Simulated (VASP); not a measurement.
# Er4Se (Pm-3m) in VASP: further runs, part 2 of 2

VASP 6.6.1.

## Step 3: Single point, PBE

This run uses another cell than the first one, of 33.91 Å³/atom.

Input file INCAR:

```
PREC = Accurate ; ENCUT = 500
EDIFF = 1E-6 ; ISMEAR = 0
SIGMA = 0.1 ; LREAL = False
LASPH = True ; NELM = 200
ALGO = Normal ; ISIF = 2
LWAVE = False ; LCHARG = False
GGA = PE ; NBANDS = 29
GGA_COMPAT = False ; LMAXMIX = 6
```

Input file KPOINTS:

```
regular mesh
0
Gamma
  4 4 4
```

Input file POSCAR:

```
Er4Se
1.0
    5.5346766389      0.0000000000      0.0000000000
    0.0000000000      5.5346766389      0.0000000000
    0.0000000000      0.0000000000      5.5346766389
Er Se
4 1
Direct
    0.5000000000      0.5000000000      0.5000000000
    0.0000000000      0.5000000000      0.5000000000
    0.5000000000      0.0000000000      0.5000000000
    0.5000000000      0.5000000000      0.0000000000
    0.0000000000      0.0000000000      0.0000000000
```

Potentials or basis: VASP PAW PBE potentials, release 64 (Er_3, Se), 4f in core.

The run is started by

```bash
$ cat potpaw_PBE.64/Er_3/POTCAR potpaw_PBE.64/Se/POTCAR > POTCAR
$ mpirun -np 1 vasp_std > vasp.out
```

OUTCAR:

```text
PREC = Accurate
   ENCUT = 500
   EDIFF = 1E-6
   ISMEAR = 0
   LREAL = False
   LASPH = True
   NELM = 200
   ISIF = 2
   GGA = PE

 ion  position               nearest neighbor table
   1  0.500  0.500  0.500-   2 2.77   3 2.77   4 2.77   4 2.77   3 2.77   2 2.77
   2  0.000  0.500  0.500-   1 2.77   1 2.77
   3  0.500  0.000  0.500-   1 2.77   1 2.77
   4  0.500  0.500  0.000-   1 2.77   1 2.77
   5  0.000  0.000  0.000-

  LATTYP: Found a simple cubic cell.
 ALAT       =     5.5346766389

  Lattice vectors:

 A1 = (   5.5346766389,   0.0000000000,   0.0000000000)
 A2 = (   0.0000000000,   5.5346766389,   0.0000000000)
 A3 = (   0.0000000000,   0.0000000000,   5.5346766389)

Analysis of symmetry for initial positions (statically):
=====================================================================
 Subroutine PRICEL returns:
 Original cell was already a primitive cell.

 Routine SETGRP: Setting up the symmetry group for a
 simple cubic supercell.

 Subroutine GETGRP returns: Found 48 space group operations
 (whereof 48 operations were pure point group operations)
 out of a pool of 48 trial point group operations.

The static configuration has the point symmetry O_h .

Analysis of symmetry for dynamics (positions and initial velocities):
=====================================================================
 Subroutine PRICEL returns:
 Original cell was already a primitive cell.

 Routine SETGRP: Setting up the symmetry group for a
 simple cubic supercell.

 Subroutine GETGRP returns: Found 48 space group operations
 (whereof 48 operations were pure point group operations)
 out of a pool of 48 trial point group operations.

[... 105 lines left out ...]
   EFERMI =   0.00;   METHOD = LEGACY
   ISMEAR =     0;   SIGMA  =   0.10  broadening in eV -4-tet -1-fermi 0-gaus
   EFERMI_NEDOS =   21; number of points for ismear=-14 and -15
   IALGO  =     38    algorithm
   IMIX   =      4    mixing-type and parameters
     AMIX     =   0.40;   BMIX     =  1.00
     AMIX_MAG =   1.60;   BMIX_MAG =  1.00
  volume/ion in A,a.u.               =      33.91       228.82
  Fermi-wavevector in a.u.,A,eV,Ry     =   1.028172  1.942963 14.383225  1.057137
  Thomas-Fermi vector in A             =   2.162155
   LORBIT       =      0    0 simple, 1 ext, 2 COOP (PROOUT), +10 PAW based schemes
   GGA     = PE    functional components
   LHFCALC =     F    Hartree Fock is set to
   AEXX    =    0.0000 exact exchange contribution
   IVDW    =     0    specifies the selected vdW correction
   LEPSILON=     F    determine dielectric tensor
   LRPA    =     F    only Hartree local field effects (RPA)
 non-spin polarized calculation
 Gauss-broadening in eV      SIGMA  =   0.10
  energy-cutoff  :      500.00
  volume of cell :      169.54
 maximum number of plane-waves:      4337
   NGX = 21   NGY = 21   NGZ = 21

 number of electron      41.9999986 magnetization

 Free energy of the ion-electron system (eV)
  ---------------------------------------------------
  ext. energy  EPLUGINS =         0.00000000
  ---------------------------------------------------
  free energy    TOTEN  =       -17.51456504 eV

  energy without entropy =      -17.48655188  energy(sigma->0) =      -17.50055846

 E-fermi :   2.1782     XC(G=0):  -9.0002

 val. band max:        2.1578765848   @ k =   0.5000   0.2500   0.0000
 cond. band min:       2.2087830874   @ k =   0.0000   0.0000   0.0000
 fundamental gap:      0.0509065025
 Fermi energy:         2.1781857328

 k-point     1 :       0.0000    0.0000    0.0000
  band No.  band energies     occupation
      1     -23.7218      2.00000
      2     -23.7218      2.00000
      3     -23.7218      2.00000
      4     -23.1103      2.00000
      5     -23.1103      2.00000
      6     -23.1103      2.00000
[... 309 lines left out ...]
     28       4.9006      0.00000
     29       4.9196      0.00000

------------------------ aborting loop because EDIFF is reached ----------------------------------------

  FORCE on cell =-STRESS in cart. coord.  units (eV):
  Direction    XX          YY          ZZ          XY          YZ          ZX
  --------------------------------------------------------------------------------------
  -------------------------------------------------------------------------------------
  Total        0.6028714      0.6028714      0.6028714      0.0000000      0.0000000     -0.0000000
  in kB        5.6971610      5.6971610      5.6971610      0.0000000      0.0000000     -0.0000000
  external PRESSURE =       5.6971610 kB  Pullay stress =       0.0000000 kB

 VOLUME and BASIS-vectors are now :
 -----------------------------------------------------------------------------
  energy-cutoff  :      500.00
  volume of cell :      169.54
      direct lattice vectors                 reciprocal lattice vectors
     5.534676639  0.000000000  0.000000000     0.180679029  0.000000000  0.000000000
     0.000000000  5.534676639  0.000000000     0.000000000  0.180679029  0.000000000
     0.000000000  0.000000000  5.534676639     0.000000000  0.000000000  0.180679029

 POSITION                                       TOTAL-FORCE (eV/Angst)
 -----------------------------------------------------------------------------------
      2.76734      2.76734      2.76734         0.000000      0.000000      0.000000
      0.00000      2.76734      2.76734         0.000000      0.000000      0.000000
      2.76734      0.00000      2.76734         0.000000      0.000000      0.000000
      2.76734      2.76734      0.00000         0.000000      0.000000      0.000000
      0.00000      0.00000      0.00000         0.000000      0.000000      0.000000
 -----------------------------------------------------------------------------------
    total drift:                               -0.000000     -0.000000     -0.000000

  FREE ENERGIE OF THE ION-ELECTRON SYSTEM (eV)
  ---------------------------------------------------
  free  energy   TOTEN  =       -17.5145650376 eV

  energy  without entropy=      -17.4865518812  energy(sigma->0) =      -17.50055846
```

Wall time 24 s (1 thread of Intel Xeon 6975P-C (Granite Rapids), shared host); peak memory 0.24 GiB.

What came out:

```yaml
Free_energy: -17.5146 eV
Pressure: 0.6 GPa
Band_gap_on_the_k_mesh: zero (bands 21 and 22 overlap by 1.83 eV)
```

Caveat: spin-orbit coupling is left out, which moves the levels of the heavy elements; the 4f electrons are frozen in the core, so they carry no moment and show no levels; the run has no spin polarisation.

## Step 4: Relaxation of cell and atoms, PBE

Input file INCAR:

```
  ALGO = Normal
  EDIFF = 1E-7
  EDIFFG = -0.04
  ENCUT = 500
  GGA = PE
  GGA_COMPAT = False
  IBRION = 2
  ISIF = 3
  ISMEAR = 0
  LASPH = True
  LCHARG = False
  LMAXMIX = 6
  LREAL = False
  LWAVE = False
  NELM = 200
  NELMIN = 4
  NSW = 90
  PREC = Accurate
  SIGMA = 0.1
```

Input file KPOINTS:

```
k-points
0
Gamma
  4 4 4
```

POSCAR, as its differences from that of step 3:

```diff
@@ -2,5 +2,5 @@
 1.0
-    5.5346766389      0.0000000000      0.0000000000
-    0.0000000000      5.5346766389      0.0000000000
-    0.0000000000      0.0000000000      5.5346766389
+    4.9030439600      0.0000000000      0.0000000000
+    0.0000000000      4.9030439600      0.0000000000
+    0.0000000000      0.0000000000      4.9030439600
 Er Se
```

The run is started by

```bash
$ cat potpaw_PBE.64/Er_3/POTCAR potpaw_PBE.64/Se/POTCAR > POTCAR
$ mpirun -np 1 vasp_std > vasp.out
```

Wall time 64 s (1 thread of Intel Xeon 6975P-C (Granite Rapids), shared host); peak memory 0.22 GiB.

It converged, with:

* Free energy: -17.5166 eV
* Relaxed volume: 34.60 Å³/atom
* Relaxed cell: a = 5.572 Å, b = 5.572 Å, c = 5.572 Å, α = 90.00°, β = 90.00°, γ = 90.00°
* Space group after relaxing (to 0.1 Å): Pm-3m (No. 221)
* Energy gained by relaxing: 526.8 meV/atom
* Ionic steps: 4
* Pressure after relaxing: 0.0 GPa
* Band gap on the k mesh: zero (bands 21 and 22 overlap by 1.82 eV)

The path:
| step | energy change (eV) | largest force (eV/Å) | pressure (GPa) | volume (Å³) |
| --- | --- | --- | --- | --- |
| 1 | 0.0000 | 0.0000 | 21.44 | 117.87 |
| 2 | -2.6085 | 0.0000 | -1.04 | 180.29 |
| 3 | -2.6321 | 0.0000 | 0.34 | 170.84 |
| 4 | -2.6341 | 0.0000 | -0.03 | 173.02 |

Final structure:
```cif
data_structure
_symmetry_space_group_name_H-M 'P 1'
_symmetry_Int_Tables_number 1
_cell_length_a 5.5723
_cell_length_b 5.5723
_cell_length_c 5.5723
_cell_angle_alpha 90.000
_cell_angle_beta 90.000
_cell_angle_gamma 90.000
_cell_volume 173.02
loop_
_atom_site_label
_atom_site_type_symbol
_atom_site_fract_x
_atom_site_fract_y
_atom_site_fract_z
_atom_site_occupancy
Er1 Er 0.50000 0.50000 0.50000 1
Er2 Er 0.00000 0.50000 0.50000 1
Er3 Er 0.50000 0.00000 0.50000 1
Er4 Er 0.50000 0.50000 0.00000 1
Se1 Se 0.00000 0.00000 0.00000 1
```

Levels at points of the mesh, in eV from the Fermi level:
```tsv
k point	band 19	band 20	band 21	band 22	band 23	band 24
(0.00, 0.00, 0.00)	-1.60	-1.60	-1.08	-1.08	0.03	0.25
(0.50, 0.00, 0.00)	-1.14	-0.67	-0.21	-0.21	0.77	0.88
(0.50, 0.50, 0.00)	-0.66	0.05	0.22	0.22	0.44	0.76
(0.50, 0.50, 0.50)	-1.27	0.19	0.74	1.37	1.37	1.37
```

Caveat: the volume moved by over 15 % at a fixed basis, so the end points are rough; spin-orbit coupling is left out, which moves the levels of the heavy elements; the 4f electrons are frozen in the core, so they carry no moment and show no levels; the run has no spin polarisation. With open d or f shells a metallic result of PBE can be an artefact of self-interaction; +U or a hybrid may open a gap.

## Step 5: The runs side by side

| task | cell | gap on the mesh (eV) | pressure (GPa) |
| --- | --- | --- | --- |
| single point | a = 4.903 Å, 5 atoms | none | 21.4 |
| single point | a = 5.535 Å, 5 atoms | none | 0.6 |
| relaxation of cell and atoms | relaxed from a = 4.903 Å, 5 atoms | none | 0.0 |

Alike in all rows: level PBE; potentials or basis VASP PAW PBE potentials, release 64 (Er_3, Se), 4f in core; no spin polarisation; k mesh 4 × 4 × 4; cutoff (eV) 500; smearing gaussian 0.1 eV.

Caveats: spin-orbit coupling is left out, which moves the levels of the heavy elements; the 4f electrons are frozen in the core, so they carry no moment and show no levels; the run has no spin polarisation; the cell stands under pressure (at least some runs); the volume moved by over 15 % at a fixed basis, so the end points are rough (at least some runs).

Total energies depend on the potentials used, so only differences within one code and one set of settings carry meaning.

The gap in the log of VASP goes by the Fermi energy; the results here count the filled bands.